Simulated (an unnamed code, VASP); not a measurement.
## Na4Hg: VASP beside the unnamed code

File INCAR:

```
SYSTEM = Na4Hg
PREC = Accurate
ENCUT = 520
EDIFF = 1E-7
ISMEAR = 0
SIGMA = 0.1
LREAL = .False.
LASPH = .True.
NELM = 60
ALGO = Fast
ISIF = 2
LWAVE = .False.
LCHARG = .True.
GGA = PE
LELF = .True.
LVHAR = .True.
NBANDS = 28
```

File KPOINTS:

```
regular mesh
0
Gamma
  6 6 4
  0 0 0
```

File POSCAR:

```
Na4Hg
1.0
    4.9093951300      0.0000000000      0.0000000000
   -2.4546975700      4.2516609000      0.0000000000
    0.0000000000      0.0000000000      3.9670680800
Na Hg
4 1
Direct
    0.5432225500      0.4567774500      0.5000000000
    0.5432225500      0.0864451100      0.5000000000
    0.9135548900      0.4567774500      0.5000000000
    0.3333333300      0.6666666700      0.5000000000
    0.6666666700      0.3333333300      0.0000000000
```

Input for the unnamed code:

```yaml
crystal:
  lattice:
    - [4.90939513, 0.0, 0.0]
    - [-2.45469757, 4.2516609, 0.0]
    - [0.0, 0.0, 3.96706808]
  atoms:
    - { symbol: Na, position: [0.54322255, 0.45677745, 0.5] }
    - { symbol: Na, position: [0.54322255, 0.08644511, 0.5] }
    - { symbol: Na, position: [0.91355489, 0.45677745, 0.5] }
    - { symbol: Na, position: [0.33333333, 0.66666667, 0.5] }
    - { symbol: Hg, position: [0.66666667, 0.33333333, 0.0] }
basis:
  ecutwfc: 420
kpoints:
  mp_grid: { grid: [6, 6, 4] }
hamiltonian:
  xc: pbe
scf:
  occupations: { method: gaussian, width: 0.1 }
  lower_state_search: "off"
output:
  forces: true
  stress: true
  eigenvalues: true
```

Alike in both runs: task single point; functional PBE; k mesh 6 × 6 × 4; occupations gaussian, width 0.1 eV; no spin polarisation.

```csv
,VASP,unnamed code
version,VASP 6.6.1,unnamed code
potentials or method,"VASP PAW PBE potentials, release 64 (Na_pv, Hg)","scalar-relativistic, plane waves, PAW"
plane-wave cutoff (eV),520,420
valence electrons in the cell,40,56
```

```tsv
	VASP	unnamed code	unnamed code less VASP
gap on the k mesh at the Fermi level (eV)	none	none	-
rms of the force components (eV/Å)	2.912	2.820	-0.0927
```

Atom by atom the forces differ by 0.093 eV/Å (rms over components). A gap of «none» marks a metal or a gap that the smearing closes. VASP's potentials hold 40 valence electrons a cell and the unnamed code's 56, so a difference there can come from the potentials and not from the codes.

The k mesh is coarse, so the values compare programs but aren't converged. Spin-orbit coupling is off throughout.

Cost of the runs:

- unnamed code: 3.4 s of wall time on 1 thread of an Intel Xeon 6975P-C (Granite Rapids), started by `dft run input.yaml --threads 1 --pin off --max-ram 2560MiB --backend cpu --events-out ev --progress --plain --runs-dir out`.

Each time is that of a single run on a host shared with other jobs, which can slow it. A time includes anything else that the run computed. The unnamed code was a development build. These times show the scale of the cost.
